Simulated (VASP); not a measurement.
Input of a VASP 6.6.1 run:

Contents of INCAR:

```
PREC = Accurate
ENCUT = 500
EDIFF = 1E-6
ISMEAR = 0
SIGMA = 0.02
LREAL = F
LASPH = T
NELM = 120
ALGO = Normal
ISIF = 2
LWAVE = F
LCHARG = F
GGA = PE
NBANDS = 16
GGA_COMPAT = F
```

KPOINTS

```
Automatic mesh
0
Gamma
  8 8 8
```

Contents of POSCAR:

```
GaP
1.0
    0.0000000000      2.7530176995      2.7530176995
    2.7530176995      0.0000000000      2.7530176995
    2.7530176995      2.7530176995      0.0000000000
Ga P
1 1
Direct
    0.0000000000      0.0000000000      0.0000000000
    0.2500000000      0.2500000000      0.2500000000
```

Potentials or basis: VASP PAW PBE potentials, release 64 (Ga_d, P).

The run is started by

```console
$ cat potpaw_PBE.64/Ga_d/POTCAR potpaw_PBE.64/P/POTCAR > POTCAR
$ mpirun -np 1 vasp_std > vasp.out
```

(1) Predict the band gap on the k mesh.

(2) What does it give for the pressure?

Results:

(1) 1.58 eV.

(2) -0.1 GPa.

The PBE single point behind this (2 atoms in its input) took 21 s of wall time on one MPI rank of Intel Xeon 8481C. The host was shared with other jobs.
